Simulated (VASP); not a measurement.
# NbAgCl3 (Pm-3m) in VASP: a series of runs

Runs on NbAgCl3. Level: PBE. Tasks: single point.

All numbers are computed with VASP 6.6.1; they aren't measurements. Logs are shortened: lines on timing, memory, paths and dates and some standing lists are left out, and cuts for length are marked.

### 1 The cell of the first run

It takes space group Pm-3m (No. 221, cubic). The conventional cell has a = 4.996 Å, b = 4.996 Å, c = 4.996 Å, α = 90.00°, β = 90.00°, γ = 90.00°. Within 4.6 Å of Nb (site symmetry m-3m) lie 12 Cl at 3.53 Å and 8 Ag at 4.33 Å. Ag (site symmetry m-3m) has 6 Cl at 2.50 Å within 3.3 Å. Within 3.3 Å of Cl (site symmetry 4/mmm) lie 2 Ag at 2.50 Å.

### 2 Single point, PBE

File INCAR:

```
PREC     = Accurate       # precision mode
ENCUT    = 500            # plane-wave cutoff, eV
EDIFF    = 1E-6           # SCF threshold, eV
ISMEAR   = 0              # smearing method
SIGMA    = 0.1            # smearing width, eV
LREAL    = False          # projectors in reciprocal space
LASPH    = True           # aspherical terms in the spheres
NELM     = 120            # most SCF steps
ALGO     = Normal         # electronic algorithm
ISIF     = 2              # what is computed and relaxed
LWAVE    = False          # write WAVECAR
LCHARG   = False          # write CHGCAR
GGA      = PE             # functional
NBANDS   = 30             # bands
GGA_COMPAT= False
```

File KPOINTS:

```
Automatic mesh
0
Gamma
  6 6 6
```

File POSCAR:

```
NbAgCl3
1.0
    4.9962846813      0.0000000000      0.0000000000
    0.0000000000      4.9962846813      0.0000000000
    0.0000000000      0.0000000000      4.9962846813
Nb Ag Cl
1 1 3
Direct
    0.0000000000      1.0000000000      0.0000000000
    0.5000000000      0.5000000000      0.5000000000
    1.0000000000      0.5000000000      0.5000000000
    0.5000000000      1.0000000000      0.5000000000
    0.5000000000      0.5000000000      0.0000000000
```

Potentials or basis: VASP PAW PBE potentials, release 64 (Nb_sv, Ag, Cl).

Launch:

```console
$ cat potpaw_PBE.64/Nb_sv/POTCAR potpaw_PBE.64/Ag/POTCAR potpaw_PBE.64/Cl/POTCAR > POTCAR
$ mpirun -np 1 vasp_std > vasp.out
```

OUTCAR:

```text
PREC = Accurate
   ENCUT = 500
   EDIFF = 1E-6
   ISMEAR = 0
   LREAL = False
   LASPH = True
   NELM = 120
   ISIF = 2
   GGA = PE

 ion  position               nearest neighbor table
   1  0.000  0.000  0.000-
   2  0.500  0.500  0.500-   3 2.50   4 2.50   5 2.50   5 2.50   4 2.50   3 2.50
   3  0.000  0.500  0.500-   2 2.50   2 2.50
   4  0.500  0.000  0.500-   2 2.50   2 2.50
   5  0.500  0.500  0.000-   2 2.50   2 2.50

  LATTYP: Found a simple cubic cell.
 ALAT       =     4.9962846813

  Lattice vectors:

 A1 = (   4.9962846813,   0.0000000000,   0.0000000000)
 A2 = (   0.0000000000,   4.9962846813,   0.0000000000)
 A3 = (   0.0000000000,   0.0000000000,   4.9962846813)

Analysis of symmetry for initial positions (statically):
=====================================================================
 Subroutine PRICEL returns:
 Original cell was already a primitive cell.

 Routine SETGRP: Setting up the symmetry group for a
 simple cubic supercell.

 Subroutine GETGRP returns: Found 48 space group operations
 (whereof 48 operations were pure point group operations)
 out of a pool of 48 trial point group operations.

The static configuration has the point symmetry O_h .

Analysis of symmetry for dynamics (positions and initial velocities):
=====================================================================
 Subroutine PRICEL returns:
 Original cell was already a primitive cell.

 Routine SETGRP: Setting up the symmetry group for a
 simple cubic supercell.

 Subroutine GETGRP returns: Found 48 space group operations
 (whereof 48 operations were pure point group operations)
 out of a pool of 48 trial point group operations.

The dynamic configuration has the point symmetry O_h .

 Subroutine INISYM returns: Found 48 space group operations
 (whereof 48 operations are pure point group operations),
 and found     1 'primitive' translations

----------------------------------------------------------------------------------------

                                     Primitive cell

  volume of cell :     124.7216

  direct lattice vectors                    reciprocal lattice vectors
[... 83 lines left out ...]
   LNONCOLLINEAR =      F non collinear calculations
   LSORBIT =      F    spin-orbit coupling
   LASPH  =      T    aspherical Exc in radial PAW
   ENCUT  =  500.0 eV  36.75 Ry    6.06 a.u.   9.11  9.11  9.11*2*pi/ulx,y,z
   NELM   =    120;   NELMIN=  2; NELMDL= -5     # of ELM steps
   EDIFF  = 0.1E-05   stopping-criterion for ELM
   LREAL  =      F    real-space projection
   EDIFFG = 0.1E-04   stopping-criterion for IOM
   NSW    =      0    number of steps for IOM
   IBRION =     -1    ionic relax: 0-MD 1-quasi-New 2-CG
   NFREE  =      0    steps in history (QN), initial steepest desc. (CG)
   ISIF   =      2    stress and relaxation
   ISYM   =      2    0-nonsym 1-usesym 2-fastsym
   POTIM  = 0.5000    time-step for ionic-motion
   TEBEG  =    0.0;   TEEND  =   0.0 temperature during run
   PSTRESS=    0.0 pullay stress
   NELECT =      45.0000    total number of electrons
   NUPDOWN=      -1.0000    fix difference up-down
   EMIN   =  10.00;   EMAX   =-10.00  energy-range for DOS
   EFERMI =   0.00;   METHOD = LEGACY
   ISMEAR =     0;   SIGMA  =   0.10  broadening in eV -4-tet -1-fermi 0-gaus
   EFERMI_NEDOS =   21; number of points for ismear=-14 and -15
   IALGO  =     38    algorithm
   IMIX   =      4    mixing-type and parameters
     AMIX     =   0.40;   BMIX     =  1.00
     AMIX_MAG =   1.60;   BMIX_MAG =  1.00
  volume/ion in A,a.u.               =      24.94       168.33
  Fermi-wavevector in a.u.,A,eV,Ry     =   1.165463  2.202406 18.480848  1.358304
  Thomas-Fermi vector in A             =   2.301988
   LORBIT       =      0    0 simple, 1 ext, 2 COOP (PROOUT), +10 PAW based schemes
   GGA     = PE    functional components
   LHFCALC =     F    Hartree Fock is set to
   AEXX    =    0.0000 exact exchange contribution
   IVDW    =     0    specifies the selected vdW correction
   LEPSILON=     F    determine dielectric tensor
   LRPA    =     F    only Hartree local field effects (RPA)
 non-spin polarized calculation
 Gauss-broadening in eV      SIGMA  =   0.10
  energy-cutoff  :      500.00
  volume of cell :      124.72
 maximum number of plane-waves:      3190
   NGX = 19   NGY = 19   NGZ = 19

 number of electron      45.0000009 magnetization

 Free energy of the ion-electron system (eV)
  ---------------------------------------------------
  ext. energy  EPLUGINS =         0.00000000
  ---------------------------------------------------
  free energy    TOTEN  =       -15.09270211 eV

  energy without entropy =      -14.97731451  energy(sigma->0) =      -15.03500831

 E-fermi :   4.3752     XC(G=0):  -9.2569

 val. band max:        4.3657175922   @ k =   0.5000   0.1667   0.0000
 cond. band min:       4.3765367902   @ k =   0.5000   0.5000   0.3333
 fundamental gap:      0.0108191980
 Fermi energy:         4.3751862543

 k-point     1 :       0.0000    0.0000    0.0000
  band No.  band energies     occupation
      1     -51.7665      2.00000
      2     -27.8148      2.00000
      3     -27.8148      2.00000
      4     -27.8148      2.00000
      5     -11.7893      2.00000
      6     -11.0333      2.00000
[... 649 lines left out ...]
     29      10.2482      0.00000
     30      10.2482      0.00000

------------------------ aborting loop because EDIFF is reached ----------------------------------------

  FORCE on cell =-STRESS in cart. coord.  units (eV):
  Direction    XX          YY          ZZ          XY          YZ          ZX
  --------------------------------------------------------------------------------------
  -------------------------------------------------------------------------------------
  Total        0.0119077      0.0119077      0.0119077     -0.0000000      0.0000000      0.0000000
  in kB        0.1529663      0.1529663      0.1529663     -0.0000000      0.0000000      0.0000000
  external PRESSURE =       0.1529663 kB  Pullay stress =       0.0000000 kB

 VOLUME and BASIS-vectors are now :
 -----------------------------------------------------------------------------
  energy-cutoff  :      500.00
  volume of cell :      124.72
      direct lattice vectors                 reciprocal lattice vectors
     4.996284681  0.000000000  0.000000000     0.200148723  0.000000000  0.000000000
     0.000000000  4.996284681  0.000000000     0.000000000  0.200148723  0.000000000
     0.000000000  0.000000000  4.996284681     0.000000000  0.000000000  0.200148723

 POSITION                                       TOTAL-FORCE (eV/Angst)
 -----------------------------------------------------------------------------------
      0.00000      0.00000      0.00000         0.000000      0.000000      0.000000
      2.49814      2.49814      2.49814         0.000000      0.000000      0.000000
      0.00000      2.49814      2.49814         0.000000      0.000000      0.000000
      2.49814      0.00000      2.49814         0.000000      0.000000      0.000000
      2.49814      2.49814      0.00000         0.000000      0.000000      0.000000
 -----------------------------------------------------------------------------------
    total drift:                                0.000000      0.000000      0.000000

  FREE ENERGIE OF THE ION-ELECTRON SYSTEM (eV)
  ---------------------------------------------------
  free  energy   TOTEN  =       -15.0927021110 eV

  energy  without entropy=      -14.9773145081  energy(sigma->0) =      -15.03500831
```

It took 90 s on 1 thread of Intel Xeon 8481C, shared host; peak memory 0.24 GiB.

Results:

| Quantity | Value |
| --- | --- |
| Free energy | -15.0927 eV |
| Pressure | 0.0 GPa |
| Band gap on the k mesh | zero (an odd number of electrons rules out a gap without spin polarisation) |

Caveat: an odd number of electrons without spin polarisation forces a metal; a magnetic or distorted state may lie lower.

### 3 Single point, PBE, collinear spin

This run uses another cell than the first one, of 21.44 Å³/atom.

File INCAR:

```
PREC = Accurate ; ENCUT = 500
EDIFF = 1E-6 ; ISMEAR = 0
SIGMA = 0.1 ; LREAL = False
LASPH = True ; NELM = 200
ALGO = Normal ; ISIF = 2
LWAVE = False ; LCHARG = True
ISPIN = 2 ; MAGMOM = 0 1 0 0 0
LORBIT = 11 ; LMAXMIX = 4
GGA = PE ; LELF = True
LVHAR = True ; NBANDS = 34
GGA_COMPAT = False
```

File KPOINTS:

```
Automatic mesh
0
Gamma
  4 4 4
```

File POSCAR:

```
NbAgCl3
1.0
    4.7506209097      0.0000000000      0.0000000000
    0.0000000000      4.7506209097      0.0000000000
    0.0000000000      0.0000000000      4.7506209097
Nb Ag Cl
1 1 3
Direct
    0.0000000000      0.0000000000      0.0000000000
    0.5000000000      0.5000000000      0.5000000000
    0.0000000000      0.5000000000      0.5000000000
    0.5000000000      0.0000000000      0.5000000000
    0.5000000000      0.5000000000      0.0000000000
```

Potentials or basis: VASP PAW PBE potentials, release 64 (Nb_sv, Ag, Cl).

Launch:

```console
$ cat potpaw_PBE.64/Nb_sv/POTCAR potpaw_PBE.64/Ag/POTCAR potpaw_PBE.64/Cl/POTCAR > POTCAR
$ mpirun -np 1 vasp_std > vasp.out
```

It took 2.1 min on 1 thread of Intel Xeon 8481C, shared host; peak memory 0.27 GiB.

The run converged. Its results:

| Property | Result |
| --- | --- |
| Free energy | -15.0937 eV |
| Pressure | 10.3 GPa |
| Net moment | 0.21 μB per cell |
| Site moments | Nb +0.18; Ag -0.01; Cl -0.01 μB |
| Valence electrons inside the program's atomic spheres | Nb 10.50; Ag 10.12; Cl 5.12 |

Levels at points of the mesh, in eV from the Fermi level:
Spin up:
| k point | band 19 | band 20 | band 21 | band 22 | band 23 | band 24 | band 25 | band 26 |
| --- | --- | --- | --- | --- | --- | --- | --- | --- |
| (0.00, 0.00, 0.00) | -3.30 | -3.30 | -3.30 | -0.41 | -0.41 | -0.41 | -0.13 | 0.12 |
| (0.50, 0.00, 0.00) | -2.74 | -2.74 | -1.74 | -0.42 | 0.40 | 0.40 | 0.69 | 1.03 |
| (0.50, 0.50, 0.00) | -2.91 | -2.88 | -0.25 | 0.43 | 0.43 | 0.79 | 0.82 | 1.25 |
| (0.50, 0.50, 0.50) | -2.78 | -0.41 | -0.41 | -0.41 | 0.43 | 0.83 | 0.83 | 0.96 |
Spin down:
| k point | band 20 | band 21 | band 22 | band 23 | band 24 | band 25 |
| --- | --- | --- | --- | --- | --- | --- |
| (0.00, 0.00, 0.00) | -3.29 | -3.29 | -0.85 | -0.85 | -0.12 | 0.58 |
| (0.50, 0.00, 0.00) | -2.74 | -1.74 | -0.30 | 0.07 | 0.58 | 1.37 |
| (0.50, 0.50, 0.00) | -2.85 | -0.15 | 0.20 | 0.75 | 0.81 | 1.38 |
| (0.50, 0.50, 0.50) | -0.09 | -0.09 | 0.56 | 0.56 | 0.56 | 0.64 |

Caveat: the cell stands under pressure; a moment this small can come from the mesh or the smearing.
